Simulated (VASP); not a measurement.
# CdSe (F-43m) in VASP: single point with PBEsol

Aim: the single point of CdSe with PBEsol.

Everything below comes from runs of VASP 6.6.1. Logs are shortened: lines on timing, memory, paths and dates and some standing lists are left out, and cuts for length are marked.

## (1) The cell of the first run

It takes space group F-43m (No. 216, cubic). Conventional cell: a = 6.083 Å, b = 6.083 Å, c = 6.083 Å, α = 90.00°, β = 90.00°, γ = 90.00°. Within 3.5 Å of Cd (site symmetry -43m) lie 4 Se at 2.63 Å. Se (site symmetry -43m) has 4 Cd at 2.63 Å within 3.5 Å.

## (2) Single point, PBEsol

File INCAR:

```
PREC     = Accurate       # precision mode
ENCUT    = 520            # plane-wave cutoff, eV
EDIFF    = 1E-6           # SCF threshold, eV
ISMEAR   = 0              # smearing method
SIGMA    = 0.02           # smearing width, eV
LREAL    = F              # projectors in reciprocal space
LASPH    = T              # aspherical terms in the spheres
NELM     = 80             # most SCF steps
ALGO     = Normal         # electronic algorithm
ISIF     = 2              # what is computed and relaxed
LWAVE    = F              # write WAVECAR
LCHARG   = T              # write CHGCAR
GGA      = PS             # functional
LELF     = T              # ELF
LVHAR    = T            
NBANDS   = 16             # bands
```

File KPOINTS:

```
regular mesh
0
Gamma
  10 10 10
```

File POSCAR:

```
CdSe
1.0
    0.0000000000      3.0413096080      3.0413096080
    3.0413096080      0.0000000000      3.0413096080
    3.0413096080      3.0413096080      0.0000000000
Cd Se
1 1
Direct
    0.0000000000      0.0000000000      0.0000000000
    0.2500000000      0.2500000000      0.2500000000
```

Potentials or basis: VASP PAW PBE potentials, release 64 (Cd, Se).

On the command line:

```sh
$ cat potpaw_PBE.64/Cd/POTCAR potpaw_PBE.64/Se/POTCAR > POTCAR
$ mpirun -np 1 vasp_std > vasp.out
```

OUTCAR:

```text
PREC = Accurate
   ENCUT = 520
   EDIFF = 1E-6
   ISMEAR = 0
   LREAL = F
   LASPH = T
   NELM = 80
   ISIF = 2
   GGA = PS

 ion  position               nearest neighbor table
   1  0.000  0.000  0.000-   2 2.63   2 2.63   2 2.63   2 2.63
   2  0.250  0.250  0.250-   1 2.63   1 2.63   1 2.63   1 2.63

  LATTYP: Found a face centered cubic cell.
 ALAT       =     6.0826192160

  Lattice vectors:

 A1 = (   0.0000000000,   3.0413096080,   3.0413096080)
 A2 = (   3.0413096080,   0.0000000000,   3.0413096080)
 A3 = (   3.0413096080,   3.0413096080,   0.0000000000)

Analysis of symmetry for initial positions (statically):
=====================================================================
 Subroutine PRICEL returns:
 Original cell was already a primitive cell.

 Routine SETGRP: Setting up the symmetry group for a
 face centered cubic supercell.

 Subroutine GETGRP returns: Found 24 space group operations
 (whereof 24 operations were pure point group operations)
 out of a pool of 48 trial point group operations.

The static configuration has the point symmetry T_d .

Analysis of symmetry for dynamics (positions and initial velocities):
=====================================================================
 Subroutine PRICEL returns:
 Original cell was already a primitive cell.

 Routine SETGRP: Setting up the symmetry group for a
 face centered cubic supercell.

 Subroutine GETGRP returns: Found 24 space group operations
 (whereof 24 operations were pure point group operations)
 out of a pool of 48 trial point group operations.

The dynamic configuration has the point symmetry T_d .

 Subroutine INISYM returns: Found 24 space group operations
 (whereof 24 operations are pure point group operations),
 and found     1 'primitive' translations

----------------------------------------------------------------------------------------

                                     Primitive cell

  volume of cell :      56.2616

  direct lattice vectors                    reciprocal lattice vectors
     0.000000000  3.041309608  3.041309608    -0.164402861  0.164402861  0.164402861
     3.041309608  0.000000000  3.041309608     0.164402861 -0.164402861  0.164402861
     3.041309608  3.041309608  0.000000000     0.164402861  0.164402861 -0.164402861

  length of vectors
     4.301061295  4.301061295  4.301061295     0.284754108  0.284754108  0.284754108

  position of ions in fractional coordinates (direct lattice)
     0.000000000  0.000000000  0.000000000
     0.250000000  0.250000000  0.250000000

  ion indices of the primitive-cell ions
   primitive index   ion index
                 1           1
                 2           2

----------------------------------------------------------------------------------------

 KPOINTS: regular mesh

Automatic generation of k-mesh.
 Grid dimensions read from file:
 generate k-points for:   10   10   10

 Generating k-lattice:

  Cartesian coordinates                     Fractional coordinates (reciprocal lattice)
    -0.016440286  0.016440286  0.016440286     0.100000000  0.000000000  0.000000000
     0.016440286 -0.016440286  0.016440286     0.000000000  0.100000000  0.000000000
     0.016440286  0.016440286 -0.016440286     0.000000000  0.000000000  0.100000000

  Length of vectors
     0.028475411  0.028475411  0.028475411

  Shift w.r.t. Gamma in fractional coordinates (k-lattice)
     0.000000000  0.000000000  0.000000000

 Subroutine IBZKPT returns following result:
 ===========================================

 Found     47 irreducible k-points:

 Following reciprocal coordinates:
            Coordinates               Weight
  0.000000  0.000000  0.000000      1.000000
  0.100000  0.000000  0.000000      8.000000
  0.200000  0.000000  0.000000      8.000000
  0.300000  0.000000  0.000000      8.000000
  0.400000  0.000000  0.000000      8.000000
  0.500000  0.000000  0.000000      4.000000
[... 16 lines left out ...]
  0.300000  0.300000  0.000000      6.000000
  0.400000  0.300000  0.000000     24.000000
 [... further k-points ...]
   k-points           NKPTS =     47   k-points in BZ     NKDIM =     47   number of bands    NBANDS=     16
   number of dos      NEDOS =    301   number of ions     NIONS =      2
   total plane-waves  NPLWV =  32768
   dimension x,y,z NGX =    32 NGY =   32 NGZ =   32
   dimension x,y,z NGXF=    64 NGYF=   64 NGZF=   64
   ions per type =               1   1
   NGX,Y,Z   is equivalent  to a cutoff of  12.37, 12.37, 12.37 a.u.
   NGXF,Y,Z  is equivalent  to a cutoff of  24.74, 24.74, 24.74 a.u.
 SYSTEM =  unknown system
   PREC   = accura    normal or accurate (medium, high low for compatibility)
   ISTART =      0    job   : 0-new  1-cont  2-samecut
   ICHARG =      2    charge: 1-file 2-atom 10-const
   ISPIN  =      1    spin polarized calculation?
   LNONCOLLINEAR =      F non collinear calculations
   LSORBIT =      F    spin-orbit coupling
   LASPH  =      T    aspherical Exc in radial PAW
   ENCUT  =  520.0 eV  38.22 Ry    6.18 a.u.   8.00  8.00  8.00*2*pi/ulx,y,z
   NELM   =     80;   NELMIN=  2; NELMDL= -5     # of ELM steps
   EDIFF  = 0.1E-05   stopping-criterion for ELM
   LREAL  =      F    real-space projection
   EDIFFG = 0.1E-04   stopping-criterion for IOM
   NSW    =      0    number of steps for IOM
   IBRION =     -1    ionic relax: 0-MD 1-quasi-New 2-CG
   NFREE  =      0    steps in history (QN), initial steepest desc. (CG)
   ISIF   =      2    stress and relaxation
   ISYM   =      2    0-nonsym 1-usesym 2-fastsym
   POTIM  = 0.5000    time-step for ionic-motion
   TEBEG  =    0.0;   TEEND  =   0.0 temperature during run
   PSTRESS=    0.0 pullay stress
   NELECT =      18.0000    total number of electrons
   NUPDOWN=      -1.0000    fix difference up-down
   EMIN   =  10.00;   EMAX   =-10.00  energy-range for DOS
   EFERMI =   0.00;   METHOD = LEGACY
   ISMEAR =     0;   SIGMA  =   0.02  broadening in eV -4-tet -1-fermi 0-gaus
   EFERMI_NEDOS =   21; number of points for ismear=-14 and -15
   IALGO  =     38    algorithm
   IMIX   =      4    mixing-type and parameters
     AMIX     =   0.40;   BMIX     =  1.00
     AMIX_MAG =   1.60;   BMIX_MAG =  1.00
  volume/ion in A,a.u.               =      28.13       189.84
  Fermi-wavevector in a.u.,A,eV,Ry     =   1.119683  2.115894 17.057484  1.253690
  Thomas-Fermi vector in A             =   2.256324
   LORBIT       =      0    0 simple, 1 ext, 2 COOP (PROOUT), +10 PAW based schemes
   GGA     = PS    functional components
   LHFCALC =     F    Hartree Fock is set to
   AEXX    =    0.0000 exact exchange contribution
   IVDW    =     0    specifies the selected vdW correction
   LEPSILON=     F    determine dielectric tensor
   LRPA    =     F    only Hartree local field effects (RPA)
 non-spin polarized calculation
 Gauss-broadening in eV      SIGMA  =   0.02
  energy-cutoff  :      520.00
  volume of cell :       56.26
 maximum number of plane-waves:      1528
   NGX = 15   NGY = 15   NGZ = 15

 number of electron      18.0000002 magnetization

 Free energy of the ion-electron system (eV)
  ---------------------------------------------------
  ext. energy  EPLUGINS =         0.00000000
  ---------------------------------------------------
  free energy    TOTEN  =        -6.17778121 eV

  energy without entropy =       -6.17778121  energy(sigma->0) =       -6.17778121

 E-fermi :   0.9763     XC(G=0):  -9.0991

 val. band max:        0.8104981284   @ k =   0.0000   0.0000   0.0000
 cond. band min:       1.2932251105   @ k =   0.0000   0.0000   0.0000
 fundamental gap:      0.4827269821
 Fermi energy:         0.9763246762

 k-point     1 :       0.0000    0.0000    0.0000
  band No.  band energies     occupation
      1     -11.8132      2.00000
      2      -7.1013      2.00000
      3      -7.1013      2.00000
      4      -7.1013      2.00000
      5      -6.7199      2.00000
      6      -6.7199      2.00000
[... 8 lines left out ...]
     15      11.8757      0.00000
     16      11.8757      0.00000

 k-point     2 :       0.1000    0.0000    0.0000
  band No.  band energies     occupation
      1     -11.7776      2.00000
      2      -7.0898      2.00000
      3      -7.0898      2.00000
      4      -7.0717      2.00000
      5      -6.7206      2.00000
      6      -6.7206      2.00000
[... 8 lines left out ...]
     15      11.2293      0.00000
     16      11.2293      0.00000

 k-point     3 :       0.2000    0.0000    0.0000
  band No.  band energies     occupation
      1     -11.6836      2.00000
      2      -7.0615      2.00000
      3      -7.0615      2.00000
      4      -6.9730      2.00000
      5      -6.7203      2.00000
      6      -6.7203      2.00000
[... 8 lines left out ...]
     15      10.7795      0.00000
     16      11.0151      0.00000

 k-point     4 :       0.3000    0.0000    0.0000
  band No.  band energies     occupation
      1     -11.5659      2.00000
      2      -7.0313      2.00000
      3      -7.0313      2.00000
      4      -6.7903      2.00000
      5      -6.7137      2.00000
      6      -6.7137      2.00000
[... 8 lines left out ...]
     15      11.0428      0.00000
     16      11.0428      0.00000

 k-point     5 :       0.4000    0.0000    0.0000
  band No.  band energies     occupation
      1     -11.4697      2.00000
      2      -7.0119      2.00000
      3      -7.0119      2.00000
      4      -6.7021      2.00000
      5      -6.7021      2.00000
      6      -6.5552      2.00000
[... 8 lines left out ...]
     15      11.9795      0.00000
     16      11.9795      0.00000

 k-point     6 :       0.5000    0.0000    0.0000
  band No.  band energies     occupation
      1     -11.4329      2.00000
      2      -7.0059      2.00000
      3      -7.0059      2.00000
      4      -6.6961      2.00000
      5      -6.6961      2.00000
      6      -6.4270      2.00000
[... 8 lines left out ...]
     15      12.8892      0.00000
     16      12.8892      0.00000

 k-point     7 :       0.1000    0.1000    0.0000
  band No.  band energies     occupation
      1     -11.7658      2.00000
      2      -7.0790      2.00000
      3      -7.0790      2.00000
      4      -7.0757      2.00000
      5      -6.7278      2.00000
      6      -6.7142      2.00000
[... 8 lines left out ...]
     15      11.2627      0.00000
     16      11.9620      0.00000

 k-point     8 :       0.2000    0.1000    0.0000
  band No.  band energies     occupation
      1     -11.6913      2.00000
      2      -7.0610      2.00000
      3      -7.0501      2.00000
      4      -7.0024      2.00000
      5      -6.7328      2.00000
      6      -6.7089      2.00000
[... 8 lines left out ...]
     15      11.6430      0.00000
     16      11.9174      0.00000

 k-point     9 :       0.3000    0.1000    0.0000
  band No.  band energies     occupation
      1     -11.5816      2.00000
      2      -7.0339      2.00000
      3      -7.0177      2.00000
      4      -6.8556      2.00000
      5      -6.7223      2.00000
      6      -6.7021      2.00000
[... 8 lines left out ...]
     15      11.5533      0.00000
     16      11.6868      0.00000
[... 172 lines left out ...]
 k-point    19 :       0.5000    0.2000    0.0000
  band No.  band energies     occupation
      1     -11.3929      2.00000
      2      -6.9777      2.00000
      3      -6.9452      2.00000
      4      -6.7610      2.00000
      5      -6.6893      2.00000
      6      -6.4045      2.00000
[... 8 lines left out ...]
     15      12.9993      0.00000
     16      13.0503      0.00000

 k-point    20 :      -0.4000    0.2000    0.0000
  band No.  band energies     occupation
      1     -11.3854      2.00000
      2      -6.9773      2.00000
      3      -6.9532      2.00000
      4      -6.7330      2.00000
      5      -6.7064      2.00000
      6      -6.3618      2.00000
[... 8 lines left out ...]
     15      11.7174      0.00000
     16      12.8295      0.00000

 k-point    21 :      -0.3000    0.2000    0.0000
  band No.  band energies     occupation
      1     -11.4363      2.00000
      2      -6.9828      2.00000
      3      -6.9774      2.00000
      4      -6.7312      2.00000
      5      -6.7262      2.00000
      6      -6.5109      2.00000
[... 8 lines left out ...]
     15      11.9028      0.00000
     16      13.1970      0.00000

 k-point    22 :      -0.2000    0.2000    0.0000
  band No.  band energies     occupation
      1     -11.5262      2.00000
      2      -7.0136      2.00000
      3      -6.9998      2.00000
      4      -6.7889      2.00000
      5      -6.7351      2.00000
      6      -6.6619      2.00000
[... 8 lines left out ...]
     15      11.9860      0.00000
     16      13.0884      0.00000

 k-point    23 :       0.3000    0.3000    0.0000
  band No.  band energies     occupation
      1     -11.4859      2.00000
      2      -6.9365      2.00000
      3      -6.9365      2.00000
      4      -6.9099      2.00000
      5      -6.6811      2.00000
      6      -6.6808      2.00000
[... 8 lines left out ...]
     15      12.5941      0.00000
     16      14.5643      0.00000

 k-point    24 :       0.4000    0.3000    0.0000
  band No.  band energies     occupation
      1     -11.4111      2.00000
      2      -6.9329      2.00000
      3      -6.9034      2.00000
      4      -6.8583      2.00000
      5      -6.6747      2.00000
      6      -6.5604      2.00000
[... 8 lines left out ...]
     15      12.9932      0.00000
     16      14.3945      0.00000

 [... further k-points ...]
[... 5 lines left out ...]
  --------------------------------------------------------------------------------------
  -------------------------------------------------------------------------------------
  Total        0.1091245      0.1091245      0.1091245      0.0000000      0.0000000     -0.0000000
  in kB        3.1075697      3.1075697      3.1075697      0.0000000      0.0000000     -0.0000000
  external PRESSURE =       3.1075697 kB  Pullay stress =       0.0000000 kB

 VOLUME and BASIS-vectors are now :
 -----------------------------------------------------------------------------
  energy-cutoff  :      520.00
  volume of cell :       56.26
      direct lattice vectors                 reciprocal lattice vectors
     0.000000000  3.041309608  3.041309608    -0.164402861  0.164402861  0.164402861
     3.041309608  0.000000000  3.041309608     0.164402861 -0.164402861  0.164402861
     3.041309608  3.041309608  0.000000000     0.164402861  0.164402861 -0.164402861

 POSITION                                       TOTAL-FORCE (eV/Angst)
 -----------------------------------------------------------------------------------
      0.00000      0.00000      0.00000         0.000000      0.000000      0.000000
      1.52065      1.52065      1.52065        -0.000000     -0.000000     -0.000000
 -----------------------------------------------------------------------------------
    total drift:                               -0.000000     -0.000000     -0.000000

  FREE ENERGIE OF THE ION-ELECTRON SYSTEM (eV)
  ---------------------------------------------------
  free  energy   TOTEN  =        -6.1777812118 eV

  energy  without entropy=       -6.1777812118  energy(sigma->0) =       -6.17778121
```

Wall time 46 s (1 thread of AMD EPYC 7R43 (Zen 3), shared host); peak memory 0.17 GiB.

Results:

| Item | Value |
| --- | --- |
| Free energy | -6.1778 eV |
| Pressure | 0.3 GPa |
| Band gap on the k mesh | 0.48 eV, direct |

Levels at points of the mesh, in eV from the valence-band top:
| k point | band 7 | band 8 | band 9 | band 10 | band 11 | band 12 |
| --- | --- | --- | --- | --- | --- | --- |
| (0.00, 0.00, 0.00) | 0.00 | 0.00 | 0.00 | 0.48 | 5.86 | 5.86 |
| (0.50, 0.00, 0.00) | -4.45 | -0.76 | -0.76 | 2.29 | 6.36 | 6.36 |
| (0.50, 0.50, 0.00) | -4.13 | -1.88 | -1.88 | 3.00 | 3.67 | 8.98 |

Caveat: the PAW data sets were made with another functional, which shifts forces and pressure a little.
